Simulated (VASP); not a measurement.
Write the native input for VASP 6.6.1 that does the following.

| Quantity | Value |
| --- | --- |
| Task | single point |
| Functional | LDA |
| Potentials or basis | VASP PAW LDA potentials, release 64 (Y_sv) |
| Cutoff | 520 eV |
| k mesh | 10 × 10 × 6 |
| Occupations | methfessel-paxton, width 0.01 eV |
| Spin | no spin polarisation |
| Dipole correction | no |
| Further INCAR settings | ALGO = Normal; EDIFF = 1e-06; NBANDS = 18 |

The structure of Y lies in POSCAR:

```
Y
1.0
    3.5392700426      0.0000000000      0.0000000000
   -1.7696350213      3.0650977678      0.0000000000
    0.0000000000      0.0000000000      5.5248319794
Y
2
Direct
    0.3333333333      0.6666666667      0.2500000000
    0.6666666667      0.3333333333      0.7500000000
```

One way to write it, as run:

INCAR

```
  PREC = Accurate
  ENCUT = 520
  EDIFF = 1E-6
  ISMEAR = 1
  SIGMA = 0.01
  LREAL = False
  LASPH = True
  NELM = 80
  ALGO = Normal
  ISIF = 2
  LWAVE = False
  LCHARG = True
  LELF = True
  LVHAR = True
  NBANDS = 18
```

KPOINTS

```
regular mesh
0
Gamma
  10 10 6
```

Potentials or basis: VASP PAW LDA potentials, release 64 (Y_sv).

The run is started by

```sh
$ cat potpaw_LDA.64/Y_sv/POTCAR > POTCAR
$ mpirun -np 1 vasp_std > vasp.out
```

It gave:

| Item | Value |
| --- | --- |
| Pressure | -0.1 GPa |
| Band gap on the k mesh | zero (bands 11 and 12 overlap by 1.77 eV) |

Wall time 22 s on 1 thread of Intel Xeon 8481C (shared host), peak memory 0.2 GiB.
